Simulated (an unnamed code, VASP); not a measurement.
One calculation of Cs2SnI6, two programs

INCAR

```
SYSTEM = Cs2SnI6
PREC = Accurate
ENCUT = 500
EDIFF = 1E-6
ISMEAR = 0
SIGMA = 0.01
LREAL = .False.
LASPH = .True.
NELM = 120
ALGO = Normal
ISIF = 2
LWAVE = .False.
LCHARG = .False.
GGA = PE
NBANDS = 47
GGA_COMPAT = .False.
```

File KPOINTS:

```
Automatic mesh
0
Gamma
  4 4 4
  0 0 0
```

The input POSCAR:

```
Cs2SnI6
1.0
    0.0000000000      6.1391771531      6.1391771531
    6.1391771531      0.0000000000      6.1391771531
    6.1391771531      6.1391771531      0.0000000000
Cs Sn I
2 1 6
Direct
    0.2500000000      0.2500000000      0.2500000000
    0.7500000000      0.7500000000      0.7500000000
    0.0000000000      0.0000000000      0.0000000000
    0.2416514971      0.7583485029      0.7583485029
    0.2416514971      0.7583485029      0.2416514971
    0.7583485029      0.2416514971      0.7583485029
    0.7583485029      0.2416514971      0.2416514971
    0.7583485029      0.7583485029      0.2416514971
    0.2416514971      0.2416514971      0.7583485029
```

Input for the unnamed code:

```yaml
crystal:
  lattice:
    - [0.0, 6.1391771531, 6.1391771531]
    - [6.1391771531, 0.0, 6.1391771531]
    - [6.1391771531, 6.1391771531, 0.0]
  atoms:
    - { symbol: Cs, position: [0.25, 0.25, 0.25] }
    - { symbol: Cs, position: [0.75, 0.75, 0.75] }
    - { symbol: Sn, position: [0.0, 0.0, 0.0] }
    - { symbol: I, position: [0.2416514971, 0.7583485029, 0.7583485029] }
    - { symbol: I, position: [0.2416514971, 0.7583485029, 0.2416514971] }
    - { symbol: I, position: [0.7583485029, 0.2416514971, 0.7583485029] }
    - { symbol: I, position: [0.7583485029, 0.2416514971, 0.2416514971] }
    - { symbol: I, position: [0.7583485029, 0.7583485029, 0.2416514971] }
    - { symbol: I, position: [0.2416514971, 0.2416514971, 0.7583485029] }
kpoints:
  mp_grid: { grid: [4, 4, 4] }
hamiltonian:
  xc: pbe
scf:
  occupations: { method: fixed }
  n_extra_bands: 6
output:
  forces: true
  stress: true
  eigenvalues: true
```

Alike in both runs: task single point; functional PBE; k mesh 4 × 4 × 4; no spin polarisation.

```csv
,VASP,unnamed code
version,VASP 6.6.1,unnamed code
potentials or method,"VASP PAW PBE potentials, release 64 (Cs_sv, Sn_d, I)","plane waves, PAW"
plane-wave cutoff (eV),500,420
occupations,"gaussian, width 0.01 eV",fixed
valence electrons in the cell,74,134
```

|  | VASP | unnamed code | unnamed code less VASP |
| --- | --- | --- | --- |
| gap on the k mesh at the Fermi level (eV) | 0.19 | 0.18 | -0.005 |
| pressure (GPa) | -0.8 | -0.8 | 0.00 |
| rms of the force components (eV/Å) | 0.123 | 0.123 | -0.0001 |

Atom by atom the forces differ by 0.000 eV/Å (rms over components). VASP's potentials hold 74 valence electrons a cell and the unnamed code's 134, so a difference there can come from the potentials and not from the codes.

Neither program's run includes spin-orbit coupling.

Time and hardware:

|  | unnamed code | VASP |
| --- | --- | --- |
| wall time | 8.1 s | not given |
| run on | 2 threads | 1 core |
| processor | Arm Neoverse V2 | virtual AMD Turin |
| launch command | `dft run input.yaml --threads 2 --pin off --max-ram 3686MiB --backend cpu --events-out ev --progress --plain --runs-dir out` | `mpirun -np 1 vasp_std > vasp.out` |

Each time is that of a single run on a host shared with other jobs, which can slow it. A run may also have computed things that aren't shown. The unnamed code was a development build.
